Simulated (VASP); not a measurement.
Write the native input for VASP 6.6.1 that does the following.

| Property | Result |
| --- | --- |
| Task | single point |
| Functional | r2SCAN |
| Potentials or basis | VASP PAW PBE potentials, release 64 (Mg, In_d, N) |
| Cutoff | 520 eV |
| k mesh | 10 × 10 × 10 |
| Occupations | fermi-dirac, width 0.02 eV |
| Spin | no spin polarisation |
| Dipole correction | no |
| Further INCAR settings | ALGO = Normal; EDIFF = 1e-06; NBANDS = 27 |

Crystal: MgIn2N2.

```
CELL_PARAMETERS angstrom
1.68930 0.97532 7.69350
-1.68930 0.97532 7.69350
0.00000 -1.95063 7.69350
ATOMIC_POSITIONS crystal
Mg 0.00000 0.00000 0.00000
In 0.43864 0.43864 0.43864
In 0.56136 0.56136 0.56136
N 0.27646 0.27646 0.27646
N 0.72354 0.72354 0.72354
```

This cell differs from its parent crystal: biaxial xy strain +2.2%.

One way to write it, as run:

POSCAR

```
MgIn2N2
1.0
    1.6892965477      0.9753158166      7.6934971924
   -1.6892965477      0.9753158166      7.6934971924
    0.0000000000     -1.9506316332      7.6934971924
Mg In N
1 2 2
Direct
    0.0000000000      0.0000000000      0.0000000000
    0.4386393322      0.4386393322      0.4386393322
    0.5613606678      0.5613606678      0.5613606678
    0.2764592476      0.2764592476      0.2764592476
    0.7235407524      0.7235407524      0.7235407524
```

INCAR.step1

```
PREC     = Accurate       # precision mode
ENCUT    = 520            # plane-wave cutoff, eV
ISMEAR   = -1             # smearing method
SIGMA    = 0.02           # smearing width, eV
LREAL    = False          # projectors in reciprocal space
LASPH    = True           # aspherical terms in the spheres
NELM     = 80             # most SCF steps
NBANDS   = 27             # bands
GGA      = PE             # functional
ALGO     = Normal         # electronic algorithm
EDIFF    = 1E-4           # SCF threshold, eV
LWAVE    = True           # write WAVECAR
LCHARG   = False          # write CHGCAR
```

INCAR.step2

```
PREC     = Accurate       # precision mode
ENCUT    = 520            # plane-wave cutoff, eV
EDIFF    = 1E-6           # SCF threshold, eV
ISMEAR   = -1             # smearing method
SIGMA    = 0.02           # smearing width, eV
LREAL    = False          # projectors in reciprocal space
LASPH    = True           # aspherical terms in the spheres
NELM     = 80             # most SCF steps
ALGO     = Normal         # electronic algorithm
ISIF     = 2              # what is computed and relaxed
LWAVE    = False          # write WAVECAR
LCHARG   = True           # write CHGCAR
METAGGA  = R2SCAN         # meta-GGA
LMIXTAU  = True         
LELF     = True           # ELF
LVHAR    = True         
NBANDS   = 27             # bands
ISTART   = 1
```

KPOINTS

```
Automatic mesh
0
Gamma
  10 10 10
```

Potentials or basis: VASP PAW PBE potentials, release 64 (Mg, In_d, N).

The run is started by

```sh
$ cat potpaw_PBE.64/Mg/POTCAR potpaw_PBE.64/In_d/POTCAR potpaw_PBE.64/N/POTCAR > POTCAR
$ cp INCAR.step1 INCAR
$ mpirun -np 1 vasp_std > vasp.out
$ cp INCAR.step2 INCAR
$ mpirun -np 1 vasp_std > vasp.out
```

It gave:

```yaml
Pressure: -4.5 GPa
Largest_force: 0.063 eV/Å
Band_gap_on_the_k_mesh: 0.33 eV
```

Caveat: the cell differs from its parent crystal (biaxial xy strain +2.2%); the cell stands under tension; the PAW data sets were made with another functional, which shifts forces and pressure a little; spin-orbit coupling is left out, which moves the levels of the heavy elements.

Run time: 51 min on 1 thread of Intel(R) Xeon(R) 6975P-C (Granite Rapids) (shared host), peak memory 0.7 GiB.
